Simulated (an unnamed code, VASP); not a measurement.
**Two plane-wave programs on InSe**

```xyz
12
Lattice="-2.0000 -3.4641 0.0000 2.0000 -3.4641 0.0000 0.0000 0.0000 29.4500" Properties=species:S:1:pos:R:3 pbc="T T T"
In    0.0000    0.0000   19.3924
In    0.0000   -2.3094    2.7591
In    0.0000   -4.6188   11.0757
In    0.0000   -6.9282   22.1918
In    0.0000   -2.3094    5.5584
In    0.0000   -4.6188   13.8751
Se    0.0000   -6.9282    9.7991
Se    0.0000   -2.3094   18.1158
Se    0.0000   -4.6188    1.4824
Se    0.0000   -6.9282   15.1509
Se    0.0000   -2.3094   23.4676
Se    0.0000   -4.6188    6.8342
```

Alike in both runs: task single point; functional LDA; k mesh 10 × 10 × 2; occupations gaussian, width 0.03 eV; no spin polarisation.

|  | VASP | unnamed code |
| --- | --- | --- |
| version | VASP 6.6.1 | unnamed code |
| potentials or method | VASP PAW LDA potentials, release 64 (In_d, Se) | scalar-relativistic, plane waves, PAW |
| plane-wave cutoff (eV) | 520 | 420 |
| valence electrons in the cell | 114 | 174 |

VASP gave:

```
gap on the k mesh at the Fermi level (eV) : 0.67
least direct gap on the mesh (eV)         : 0.74
rms of the force components (eV/Å)        : 0.072
```

Q: What did the unnamed code give for the same quantities?

A: gap on the k mesh at the Fermi level (eV): 0.66; least direct gap on the mesh (eV): 0.73; rms of the force components (eV/Å): 0.077.

LDA's correlation is that of Perdew and Zunger in VASP and of Perdew and Wang (1992) in the unnamed code. Atom by atom the forces differ by 0.012 eV/Å (rms over components). VASP's potentials hold 114 valence electrons a cell and the unnamed code's 174, so a difference there can come from the potentials and not from the codes.

How long it took:

- unnamed code: 49 s of wall time on 2 threads of an Intel Xeon Platinum 8259CL (Skylake/Cascade Lake), started by `dft run input.yaml --threads 2 --pin off --max-ram 5120MiB --backend cpu --events-out ev --progress --plain --runs-dir out`.

Each time is that of a single run on a shared host, so it is rough. A time includes anything else that the run computed. The unnamed code was a development build. These times show the scale of the cost.
